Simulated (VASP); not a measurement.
Write the native input for VASP 6.6.1 that does the following.

```
Task                   : single point
Functional             : PBE
Dispersion             : D3(BJ)
Potentials or basis    : VASP PAW PBE potentials, release 64 (O, H, Ca_sv, Cl)
Cutoff                 : 520 eV
k mesh                 : 1 × 1 × 1
Occupations            : fermi-dirac, width 0.05 eV
Spin                   : no spin polarisation
Dipole correction      : no
Further INCAR settings : ALGO = Normal; EDIFF = 1e-06; NBANDS = 41
```

The structure of CaH8Cl2O4 lies in POSCAR:

```
CaH8Cl2O4
1.0
    6.2299620000      0.0000000000      0.0000000000
    0.0000000000      6.2299620000      0.0000000000
    0.0000000000      0.0000000000      6.2299620000
O H Ca Cl
4 8 1 2
Direct
    0.5050913633      0.8270355421      0.2522166267
    0.7292821369      0.0620870561      0.6886077315
    0.0391655679      0.4254279561      0.3376746118
    0.5724914534      0.6330696720      0.6592335555
    0.6572431742      0.8588174374      0.2145117418
    0.4128917640      0.9120280348      0.1584279326
    0.8401816897      0.0365331281      0.7888009590
    0.6310311363      0.1418949265      0.7804220957
    0.0166774693      0.3114786254      0.2384926264
   -0.0065650481      0.5518011185      0.2518313916
    0.6334388556      0.7796516255      0.6530858455
    0.6044338633      0.5730693060      0.7988652258
    0.4244969712      0.4949468392      0.3722976159
   -0.0579778817      0.8529104993      1.1092363003
    0.4261984263      0.2968557433      0.9997974305
```

One way to write it, as run:

INCAR

```
SYSTEM = CaH8Cl2O4
ALGO = Normal ; EDIFF = 1E-6
ENCUT = 520 ; GGA = PE
GGA_COMPAT = .FALSE. ; ISIF = 2
ISMEAR = -1 ; IVDW = 12
LASPH = .TRUE. ; LCHARG = .FALSE.
LREAL = .FALSE. ; LWAVE = .FALSE.
NBANDS = 41 ; NELM = 120
PREC = Accurate ; SIGMA = 0.05
```

KPOINTS

```
k-points
0
G
  1 1 1
  0 0 0
```

Potentials or basis: VASP PAW PBE potentials, release 64 (O, H, Ca_sv, Cl).

Launch:

```bash
$ cat potpaw_PBE.64/O/POTCAR potpaw_PBE.64/H/POTCAR potpaw_PBE.64/Ca_sv/POTCAR potpaw_PBE.64/Cl/POTCAR > POTCAR
$ mpirun -np 1 vasp_gam > vasp.out
```

It gave:

The pressure is 1.4 GPa and the largest force is 2.101 eV/Å. The dispersion energy per atom is -0.055 eV.

Caveat: the k points lie up to 1.01 Å⁻¹ apart, too coarse for converged energies, forces and pressures.

Run time: 21 s on 1 thread of Intel(R) Xeon(R) Platinum 8259CL CPU @ 2.50GHz (Skylake/Cascade Lake), on a shared host, peak memory 0.31 GiB.
